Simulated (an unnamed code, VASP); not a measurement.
**One calculation of B5H9, two programs**

Contents of POSCAR:

```
B5H9
1.0
   -3.5800000000      3.5800000000      2.6900000000
    3.5800000000     -3.5800000000      2.6900000000
    3.5800000000      3.5800000000     -2.6900000000
B H
5 9
Direct
    0.7714370872      0.7714370872      0.0000000000
   -0.0190929398      0.1571842429      0.1762771827
    0.8046298774     -0.0190929398      0.8237228173
   -0.0190929398      0.8046298774      0.8237228173
    0.1571842429     -0.0190929398      0.1762771827
    0.9557325129      0.2969249950      0.3411924822
    0.6145400307      0.9557325129      0.6588075178
    0.9557325129      0.6145400307      0.6588075178
    0.2969249950      0.9557325129      0.3411924822
    0.5504673375      0.5504673375      0.0000000000
    0.0150817544      0.2821868872      0.0000000000
    0.0150817544      0.0150817544      0.7328948672
    0.2821868872      0.0150817544      0.0000000000
    0.2821868872      0.2821868872      0.2671051328
```

Contents of INCAR.step1:

```
ALGO = Normal ; EDIFF = 1E-4
ENCUT = 520 ; GGA = PE
ISMEAR = -1 ; LASPH = T
LCHARG = F ; LREAL = F
LWAVE = T ; NBANDS = 25
NELM = 80 ; PREC = Accurate
SIGMA = 0.05
```

The input INCAR.step2:

```
ALGO = Normal ; EDIFF = 1E-8
ENCUT = 520 ; ISIF = 2
ISMEAR = -1 ; ISTART = 1
LASPH = T ; LCHARG = F
LEFG = T ; LMIXTAU = T
LREAL = F ; LWAVE = F
METAGGA = R2SCAN ; NBANDS = 25
NELM = 80 ; PREC = Accurate
SIGMA = 0.05
```

The input KPOINTS:

```
k-points
0
Gamma
  7 7 7
```

Input for the unnamed code:

```yaml
crystal:
  lattice:
    - [-3.58, 3.58, 2.69]
    - [3.58, -3.58, 2.69]
    - [3.58, 3.58, -2.69]
  atoms:
    - { symbol: B, position: [0.7714370872, 0.7714370872, 0.0] }
    - { symbol: B, position: [-0.0190929398, 0.1571842429, 0.1762771827] }
    - { symbol: B, position: [0.8046298774, -0.0190929398, 0.8237228173] }
    - { symbol: B, position: [-0.0190929398, 0.8046298774, 0.8237228173] }
    - { symbol: B, position: [0.1571842429, -0.0190929398, 0.1762771827] }
    - { symbol: H, position: [0.9557325129, 0.296924995, 0.3411924822] }
    - { symbol: H, position: [0.6145400307, 0.9557325129, 0.6588075178] }
    - { symbol: H, position: [0.9557325129, 0.6145400307, 0.6588075178] }
    - { symbol: H, position: [0.296924995, 0.9557325129, 0.3411924822] }
    - { symbol: H, position: [0.5504673375, 0.5504673375, 0.0] }
    - { symbol: H, position: [0.0150817544, 0.2821868872, 0.0] }
    - { symbol: H, position: [0.0150817544, 0.0150817544, 0.7328948672] }
    - { symbol: H, position: [0.2821868872, 0.0150817544, 0.0] }
    - { symbol: H, position: [0.2821868872, 0.2821868872, 0.2671051328] }
kpoints:
  mp_grid: { grid: [7, 7, 7] }
scf:
  occupations: { method: fermi_dirac, width: 0.05 }
hamiltonian:
  xc: r2scan
  pseudopotentials: { kind: paw, frozen_core: stored }
output:
  forces: true
  stress: true
  populations: true
  efg: { quadrupole_moments_barn: { B: 0.04059, H: 0.00285783 } }
  write_density: true
  write_potential: true
  elf: true
  volumetric_format: npy
```

Alike in both runs: task electric field gradients; functional r2SCAN; k mesh 7 × 7 × 7; occupations fermi-dirac, width 0.05 eV; no spin polarisation.

```csv
,VASP,unnamed code
version,VASP 6.6.1,unnamed code
potentials or method,"VASP PAW PBE potentials, release 64 (B, H)","plane-wave PAW, scalar-relativistic"
plane-wave cutoff (eV),520,500
valence electrons in the cell,24,24
```

|  | VASP | unnamed code | unnamed code less VASP |
| --- | --- | --- | --- |
| gap on the k mesh at the Fermi level (eV) | 6.06 | 6.06 | -0.003 |
| pressure (GPa) | -0.6 | -0.6 | -0.04 |
| traceless stress, the component that is largest in VASP (GPa) | -0.31 | -0.27 | +0.042 |
| rms of the force components (eV/Å) | 0.080 | 0.080 | 0.0000 |
| size of Vzz on the site where it differs most (V/Å²) | 8.2 | 4.5 | -3.67 |

VASP's potentials were made for PBE, not for r2SCAN. Atom by atom the forces differ by 0.015 eV/Å (rms over components).

Run times:

|  | unnamed code | VASP |
| --- | --- | --- |
| wall time | 23 s | not given |
| run on | 1 thread | 1 core |
| processor | Intel Xeon Platinum 8488C (Sapphire Rapids) | AMD EPYC 7R13 (Zen 3) |
| launch command | `dft run input.yaml --threads 1 --pin off --max-ram 3072MiB --backend cpu --events-out ev --progress --plain --runs-dir out` | `mpirun -np 1 vasp_std > vasp.out` |

Each time is that of a single run on a host shared with other jobs, which can slow it. A run may also have computed things that aren't shown. The unnamed code was a development build. These times show the scale of the cost.
